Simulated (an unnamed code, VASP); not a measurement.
# One calculation of BN, two programs

INCAR

```
PREC = Accurate
ENCUT = 520
EDIFF = 1E-6
ISMEAR = 0
SIGMA = 0.02
LREAL = F
LASPH = T
NELM = 120
ALGO = Normal
ISIF = 2
LWAVE = F
LCHARG = F
LDIPOL = T
IDIPOL = 3
DIPOL = 0.5 0.5 0.500
GGA = PE
NBANDS = 11
GGA_COMPAT = F
NELMDL = -8
```

The input KPOINTS:

```
Automatic mesh
0
Gamma
  12 12 1
```

POSCAR

```
BN
1.0
    2.4690000000      0.0000000000      0.0000000000
   -1.2345000000      2.1382167219      0.0000000000
    0.0000000000      0.0000000000     28.0000000000
B N
1 1
Direct
    0.3333333333      0.6666666667      0.5076607143
    0.6666666667      0.3333333333      0.4923392857
```

Input for the unnamed code:

```yaml
crystal:
  lattice:
    - [2.469, 0.0, 0.0]
    - [-1.2345, 2.1382167219, 0.0]
    - [0.0, 0.0, 28.0]
  atoms:
    - { symbol: B, position: [0.3333333333, 0.6666666667, 0.5076607143] }
    - { symbol: "N", position: [0.6666666667, 0.3333333333, 0.4923392857] }
  periodic: [true, true, false]
basis:
  ecutwfc: 420
kpoints:
  mp_grid: { grid: [12, 12, 1] }
hamiltonian:
  xc: pbe
scf:
  occupations: { method: gaussian, width: 0.02 }
output:
  forces: true
  stress: true
  eigenvalues: true
```

Alike in both runs: task single point; functional PBE; k mesh 12 × 12 × 1; occupations gaussian, width 0.02 eV; no spin polarisation.

|  | VASP | unnamed code |
| --- | --- | --- |
| version | VASP 6.6.1 | unnamed code |
| potentials or method | VASP PAW PBE potentials, release 64 (B, N) | scalar-relativistic, plane waves, PAW |
| plane-wave cutoff (eV) | 520 | 420 |
| valence electrons in the cell | 8 | 8 |

|  | VASP | unnamed code | unnamed code less VASP |
| --- | --- | --- | --- |
| gap on the k mesh at the Fermi level (eV) | 2.78 | 2.78 | -0.003 |
| least direct gap on the mesh (eV) | 2.78 | 2.78 | -0.003 |
| rms of the force components (eV/Å) | 3.574 | 3.576 | +0.0024 |

Atom by atom the forces differ by 0.002 eV/Å (rms over components).

Time and hardware:

|  | unnamed code | VASP |
| --- | --- | --- |
| wall time | 1.6 s | not given |
| run on | 1 thread | 1 core |
| processor | AMD EPYC 9R45 (Zen 5) | Intel Xeon 8259CL |
| launch command | `dft run input.yaml --threads 1 --pin off --max-ram 3072MiB --backend cpu --events-out ev --progress --plain --runs-dir out` | `mpirun -np 1 vasp_std > vasp.out` |

Each run was timed once on a shared host, so it is rough. A time includes anything else that the run computed. The unnamed code was a development build.
